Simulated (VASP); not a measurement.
# WSeS (v_f.b) in VASP: single point with PBEsol+D4

Aim: the single point of WSeS (v_f.b) with PBEsol+D4.

All numbers are computed with VASP 6.6.1; they aren't measurements. Logs are shortened: lines on timing, memory, paths and dates and some standing lists are left out, and cuts for length are marked.

## 1. The cell of the first run

The cell holds a slab with vacuum, 3 atoms: a = 3.160 Å, b = 3.160 Å, c = 24.540 Å, α = 90.00°, β = 90.00°, γ = 120.00°.

## 2. Single point, PBEsol+D4

Contents of INCAR:

```
ALGO = Normal
DIPOL = 0.5 0.5 0.625
EDIFF = 1E-6
ENCUT = 400
GGA = PS
GGA_COMPAT = F
IDIPOL = 3
ISIF = 2
ISMEAR = 0
IVDW = 13
LASPH = T
LCHARG = F
LDIPOL = T
LREAL = F
LWAVE = F
NBANDS = 20
NELM = 120
NELMDL = -8
PREC = Accurate
SIGMA = 0.04
```

Contents of KPOINTS:

```
k-points
0
Gamma
  12 12 1
```

Contents of POSCAR:

```
WSeS
1.0
    3.1601062658      0.0000000000      0.0000000000
   -1.5800531329      2.7367323049      0.0000000000
    0.0000000000      0.0000000000     24.5400000000
Se W S
1 1 1
Direct
    0.3333333333      0.6666666667      0.5569400091
    0.6666666667      0.3333333333      0.6271401681
    0.3333333333      0.6666666667      0.6902370211
```

Potentials or basis: VASP PAW PBE potentials, release 64 (Se, W_sv, S).

Command:

```bash
$ cat potpaw_PBE.64/Se/POTCAR potpaw_PBE.64/W_sv/POTCAR potpaw_PBE.64/S/POTCAR > POTCAR
$ mpirun -np 1 vasp_std > vasp.out
```

OUTCAR:

```text
EDIFF = 1E-6
   ENCUT = 400
   GGA = PS
   ISIF = 2
   ISMEAR = 0
   IVDW = 13
   LASPH = T
   LREAL = F
   NELM = 120
   NELMDL = -8
   PREC = Accurate

 ion  position               nearest neighbor table
   1  0.333  0.667  0.557-   2 2.51   2 2.51   2 2.51
   2  0.667  0.333  0.627-   3 2.39   3 2.39   3 2.39   1 2.51   1 2.51   1 2.51
   3  0.333  0.667  0.690-   2 2.39   2 2.39   2 2.39

  LATTYP: Found a hexagonal cell.
 ALAT       =     3.1601062658
 C/A-ratio  =     7.7655616413

  Lattice vectors:

 A1 = (   3.1601062658,   0.0000000000,   0.0000000000)
 A2 = (  -1.5800531329,   2.7367323049,   0.0000000000)
 A3 = (   0.0000000000,   0.0000000000,  24.5400000000)

Analysis of symmetry for initial positions (statically):
=====================================================================
 Subroutine PRICEL returns:
 Original cell was already a primitive cell.

 Routine SETGRP: Setting up the symmetry group for a
 hexagonal supercell.

 Subroutine GETGRP returns: Found  6 space group operations
 (whereof  6 operations were pure point group operations)
 out of a pool of 24 trial point group operations.

The static configuration has the point symmetry C_3v.

Analysis of symmetry for dynamics (positions and initial velocities):
=====================================================================
 Subroutine PRICEL returns:
 Original cell was already a primitive cell.

 Routine SETGRP: Setting up the symmetry group for a
 hexagonal supercell.

 Subroutine GETGRP returns: Found  6 space group operations
 (whereof  6 operations were pure point group operations)
 out of a pool of 24 trial point group operations.

The dynamic configuration has the point symmetry C_3v.

 Subroutine INISYM returns: Found  6 space group operations
 (whereof  6 operations are pure point group operations),
 and found     1 'primitive' translations

----------------------------------------------------------------------------------------

                                     Primitive cell

  volume of cell :     212.2309

  direct lattice vectors                    reciprocal lattice vectors
     3.160106266  0.000000000  0.000000000     0.316445055  0.182699637  0.000000000
    -1.580053133  2.736732305  0.000000000     0.000000000  0.365399275  0.000000000
     0.000000000  0.000000000 24.540000000     0.000000000  0.000000000  0.040749796

  length of vectors
     3.160106266  3.160106266 24.540000000     0.365399275  0.365399275  0.040749796

  position of ions in fractional coordinates (direct lattice)
     0.333333333  0.666666667  0.556940009
     0.666666667  0.333333333  0.627140168
     0.333333333  0.666666667  0.690237021

  ion indices of the primitive-cell ions
   primitive index   ion index
                 1           1
                 2           2
                 3           3

----------------------------------------------------------------------------------------

 KPOINTS: k-points

Automatic generation of k-mesh.
 Grid dimensions read from file:
 generate k-points for:   12   12    1

 Generating k-lattice:

  Cartesian coordinates                     Fractional coordinates (reciprocal lattice)
     0.026370421  0.015224970  0.000000000     0.083333333 -0.000000000  0.000000000
     0.000000000  0.030449940  0.000000000     0.000000000  0.083333333  0.000000000
     0.000000000  0.000000000  0.040749796     0.000000000  0.000000000  1.000000000

  Length of vectors
     0.030449940  0.030449940  0.040749796

  Shift w.r.t. Gamma in fractional coordinates (k-lattice)
     0.000000000  0.000000000  0.000000000

 Subroutine IBZKPT returns following result:
 ===========================================

 Found     19 irreducible k-points:

 Following reciprocal coordinates:
            Coordinates               Weight
  0.000000  0.000000  0.000000      1.000000
  0.083333  0.000000  0.000000      6.000000
  0.166667  0.000000  0.000000      6.000000
  0.250000  0.000000  0.000000      6.000000
  0.333333  0.000000  0.000000      6.000000
  0.416667  0.000000  0.000000      6.000000
[... 11 lines left out ...]
  0.333333  0.250000  0.000000     12.000000
  0.333333  0.333333  0.000000      2.000000
   k-points           NKPTS =     19   k-points in BZ     NKDIM =     19   number of bands    NBANDS=     20
   number of dos      NEDOS =    301   number of ions     NIONS =      3
   total plane-waves  NPLWV =  92160
   dimension x,y,z NGX =    24 NGY =   24 NGZ =  160
   dimension x,y,z NGXF=    48 NGYF=   48 NGZF=  320
   ions per type =               1   1   1
   NGX,Y,Z   is equivalent  to a cutoff of  12.63, 12.63, 10.84 a.u.
   NGXF,Y,Z  is equivalent  to a cutoff of  25.25, 25.25, 21.68 a.u.
 SYSTEM =  unknown system
   PREC   = accura    normal or accurate (medium, high low for compatibility)
   ISTART =      0    job   : 0-new  1-cont  2-samecut
   ICHARG =      2    charge: 1-file 2-atom 10-const
   ISPIN  =      1    spin polarized calculation?
   LNONCOLLINEAR =      F non collinear calculations
   LSORBIT =      F    spin-orbit coupling
   LASPH  =      T    aspherical Exc in radial PAW
   ENCUT  =  400.0 eV  29.40 Ry    5.42 a.u.   5.15  5.15 40.02*2*pi/ulx,y,z
   NELM   =    120;   NELMIN=  2; NELMDL= -8     # of ELM steps
   EDIFF  = 0.1E-05   stopping-criterion for ELM
   LREAL  =      F    real-space projection
   EDIFFG = 0.1E-04   stopping-criterion for IOM
   NSW    =      0    number of steps for IOM
   IBRION =     -1    ionic relax: 0-MD 1-quasi-New 2-CG
   NFREE  =      0    steps in history (QN), initial steepest desc. (CG)
   ISIF   =      2    stress and relaxation
   ISYM   =      2    0-nonsym 1-usesym 2-fastsym
   POTIM  = 0.5000    time-step for ionic-motion
   TEBEG  =    0.0;   TEEND  =   0.0 temperature during run
   PSTRESS=    0.0 pullay stress
   NELECT =      26.0000    total number of electrons
   NUPDOWN=      -1.0000    fix difference up-down
   EMIN   =  10.00;   EMAX   =-10.00  energy-range for DOS
   EFERMI =   0.00;   METHOD = LEGACY
   ISMEAR =     0;   SIGMA  =   0.04  broadening in eV -4-tet -1-fermi 0-gaus
   EFERMI_NEDOS =   21; number of points for ismear=-14 and -15
   IALGO  =     38    algorithm
   IMIX   =      4    mixing-type and parameters
     AMIX     =   0.40;   BMIX     =  1.00
     AMIX_MAG =   1.60;   BMIX_MAG =  1.00
  volume/ion in A,a.u.               =      70.74       477.40
  Fermi-wavevector in a.u.,A,eV,Ry     =   0.813073  1.536486  8.994653  0.661088
  Thomas-Fermi vector in A             =   1.922732
   LORBIT       =      0    0 simple, 1 ext, 2 COOP (PROOUT), +10 PAW based schemes
   GGA     = PS    functional components
   LHFCALC =     F    Hartree Fock is set to
   AEXX    =    0.0000 exact exchange contribution
   IVDW    =    13    specifies the selected vdW correction
   LEPSILON=     F    determine dielectric tensor
   LRPA    =     F    only Hartree local field effects (RPA)
 non-spin polarized calculation
 Gauss-broadening in eV      SIGMA  =   0.04
  energy-cutoff  :      400.00
  volume of cell :      212.23
 maximum number of plane-waves:      3877
 NGX is ok and might be reduce to    24
   NGX = 11   NGY = 11   NGZ = 81

 dipolmoment           0.000000      0.000000     -0.000019 electrons x Angstroem

 number of electron      25.9999998 magnetization

 dipolmoment           0.000000      0.000000      0.033048 electrons x Angstroem

 Free energy of the ion-electron system (eV)
  ---------------------------------------------------
  ext. energy  EPLUGINS =         0.00000000
  ---------------------------------------------------
  free energy    TOTEN  =       -24.19015334 eV

  energy without entropy =      -24.19015334  energy(sigma->0) =      -24.19015334

 E-fermi :  -1.9578     XC(G=0):  -3.3019

 val. band max:       -2.2767469361   @ k =   0.3333   0.3333   0.0000
 cond. band min:      -0.5218558505   @ k =   0.1667   0.1667   0.0000
 fundamental gap:      1.7548910856
 Fermi energy:        -1.9578347625

 k-point     1 :       0.0000    0.0000    0.0000
  band No.  band energies     occupation
      1     -76.1104      2.00000
      2     -40.4223      2.00000
      3     -40.1926      2.00000
      4     -40.1926      2.00000
      5     -17.3544      2.00000
      6     -15.7840      2.00000
[... 12 lines left out ...]
     19       3.0374      0.00000
     20       3.1347      0.00000

 k-point     2 :       0.0833    0.0000    0.0000
  band No.  band energies     occupation
      1     -76.1091      2.00000
      2     -40.4177      2.00000
      3     -40.2174      2.00000
      4     -40.1984      2.00000
      5     -17.2337      2.00000
      6     -15.7275      2.00000
[... 12 lines left out ...]
     19       3.2624      0.00000
     20       3.2915      0.00000

 k-point     3 :       0.1667    0.0000    0.0000
  band No.  band energies     occupation
      1     -76.1057      2.00000
      2     -40.4051      2.00000
      3     -40.2846      2.00000
      4     -40.2140      2.00000
      5     -16.8872      2.00000
      6     -15.5663      2.00000
[... 12 lines left out ...]
     19       3.6832      0.00000
     20       3.7363      0.00000

 k-point     4 :       0.2500    0.0000    0.0000
  band No.  band energies     occupation
      1     -76.1010      2.00000
      2     -40.3879      2.00000
      3     -40.3750      2.00000
      4     -40.2353      2.00000
      5     -16.3638      2.00000
      6     -15.3272      2.00000
[... 314 lines left out ...]
 k-point    18 :       0.3333    0.2500    0.0000
  band No.  band energies     occupation
      1     -76.0899      2.00000
      2     -40.4900      2.00000
      3     -40.3824      2.00000
      4     -40.3469      2.00000
      5     -14.7626      2.00000
      6     -14.5805      2.00000
[... 12 lines left out ...]
     19       5.3567      0.00000
     20       6.6333      0.00000

 k-point    19 :       0.3333    0.3333    0.0000
  band No.  band energies     occupation
      1     -76.0893      2.00000
      2     -40.4609      2.00000
      3     -40.4265      2.00000
      4     -40.3445      2.00000
      5     -14.6638      2.00000
      6     -14.5137      2.00000
[... 12 lines left out ...]
     19       4.7730      0.00000
     20       6.9039      0.00000

------------------------ aborting loop because EDIFF is reached ----------------------------------------

 vacuum level on the upper side and lower side of the slab       (xc-potential included)         0.323        -0.353

  DFT-D4 for vdW energy calculation

  Edisp (eV):   -0.56508

  FORCE on cell =-STRESS in cart. coord.  units (eV):
  Direction    XX          YY          ZZ          XY          YZ          ZX
  --------------------------------------------------------------------------------------
  -------------------------------------------------------------------------------------
  Total       0.97557     0.97557     0.11535     0.00000     0.00000     0.00000
  in kB       7.36482     7.36482     0.87080     0.00000     0.00000     0.00000
  external pressure =        5.20 kB  Pullay stress =        0.00 kB

 VOLUME and BASIS-vectors are now :
 -----------------------------------------------------------------------------
  energy-cutoff  :      400.00
  volume of cell :      212.23
      direct lattice vectors                 reciprocal lattice vectors
     3.160106266  0.000000000  0.000000000     0.316445055  0.182699637  0.000000000
    -1.580053133  2.736732305  0.000000000     0.000000000  0.365399275  0.000000000
     0.000000000  0.000000000 24.540000000     0.000000000  0.000000000  0.040749796

 POSITION                                       TOTAL-FORCE (eV/Angst)
 -----------------------------------------------------------------------------------
     -0.00000      1.82449     13.66731         0.000000      0.000000     -0.053334
      1.58005      0.91224     15.39002        -0.000000      0.000000      0.025284
     -0.00000      1.82449     16.93842         0.000000      0.000000      0.028050
 -----------------------------------------------------------------------------------
    total drift:                               -0.000000     -0.000000      0.000237

  FREE ENERGIE OF THE ION-ELECTRON SYSTEM (eV)
  ---------------------------------------------------
  free  energy   TOTEN  =       -24.7552365153 eV

  energy  without entropy=      -24.7552365153  energy(sigma->0) =      -24.75523652

 vacuum level on the upper side and lower side of the slab         3.403         2.700
```

Run time: 85 s. Hardware: 1 thread of Intel Xeon Platinum 8488C (Sapphire Rapids), shared host; peak memory 0.32 GiB.

What came out:

```yaml
Free_energy: -24.7552 eV
Largest_force: 0.053 eV/Å
Band_gap_on_the_k_mesh: 1.75 eV, indirect (least direct gap 2.05 eV)
Dispersion_energy_per_atom: -0.188 eV
```

Forces on the atoms (eV/Å):
```
Se   0.000  0.000 -0.053
W    0.000  0.000  0.025
S    0.000  0.000  0.028
```

Caveat: the PAW data sets were made with another functional, which shifts forces and pressure a little; spin-orbit coupling is left out, which moves the levels of the heavy elements.
